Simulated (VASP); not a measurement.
Here is a VASP 6.6.1 calculation.

The input INCAR:

```
SYSTEM = Ti16Si
PREC = Accurate
ENCUT = 520
EDIFF = 1E-7
ISMEAR = 0
SIGMA = 0.1
LREAL = Auto
LASPH = .TRUE.
NELM = 100
ALGO = Normal
ISIF = 2
LWAVE = .FALSE.
LCHARG = .FALSE.
LDIPOL = .TRUE.
IDIPOL = 3
DIPOL = 0.5 0.5 0.327
GGA = PE
NBANDS = 112
```

KPOINTS

```
Automatic mesh
0
G
  4 4 1
  0 0 0
```

The input POSCAR:

```
Ti16Si
1.0
    6.5106718524      0.0000000000      0.0000000000
    0.0000000000      6.5106718524      0.0000000000
    0.0000000000      0.0000000000     20.1793683656
Ti Si
16 1
Direct
    0.2500000000      0.2500000000      0.1982222599
    0.2500000000      0.7500000000      0.1982222599
    0.7500000000      0.2500000000      0.1982222599
    0.7500000000      0.7500000000      0.1982222599
    0.0000000000      0.0000000000      0.2788822654
    0.0000000000      0.5000000000      0.2788822654
    0.5000000000      0.0000000000      0.2788822654
    0.5000000000      0.5000000000      0.2788822654
    0.2500000000      0.2500000000      0.3551865505
    0.2500000000      0.7500000000      0.3551865505
    0.7500000000      0.2500000000      0.3551865505
    0.7500000000      0.7500000000      0.3551865505
    0.0000000000      0.0000000000      0.4301110029
    0.0000000000      0.5000000000      0.4301110029
    0.5000000000      0.0000000000      0.4301110029
    0.5000000000      0.5000000000      0.4301110029
    0.0625000000      0.2500000000      0.5165228742
```

Potentials or basis: VASP PAW PBE potentials, release 64 (Ti_sv, Si).

Run with:

```console
$ cat potpaw_PBE.64/Ti_sv/POTCAR potpaw_PBE.64/Si/POTCAR > POTCAR
$ mpirun -np 1 vasp_std > vasp.out
```

Question: What does it give for the band gap on the k mesh?

Answer: Zero (bands 98 and 99 overlap by 0.23 eV).

Question: Predict the largest force.

Answer: 0.870 eV/Å.

Forces on the atoms (eV/Å):
```
Ti  -0.029  0.000  0.528
Ti  -0.020  0.000  0.517
Ti  -0.037  0.000  0.534
Ti  -0.013  0.000  0.536
Ti   0.048  0.046 -0.589
Ti   0.048 -0.046 -0.589
Ti   0.010  0.028 -0.498
Ti   0.010 -0.028 -0.498
Ti  -0.027  0.000  0.111
Ti   0.477  0.000 -0.247
Ti  -0.144  0.000 -0.084
Ti  -0.434  0.000 -0.146
Ti  -0.083 -0.866 -0.027
Ti  -0.083  0.866 -0.027
Ti  -0.157 -0.290  0.240
Ti  -0.157  0.290  0.240
Si   0.591  0.000 -0.002
```

The PBE single point behind this (17 atoms in its input) took 34 min (wall time) on one MPI rank of AMD EPYC 9R45 (Zen 5). The host was shared with other jobs, which can slow a run.
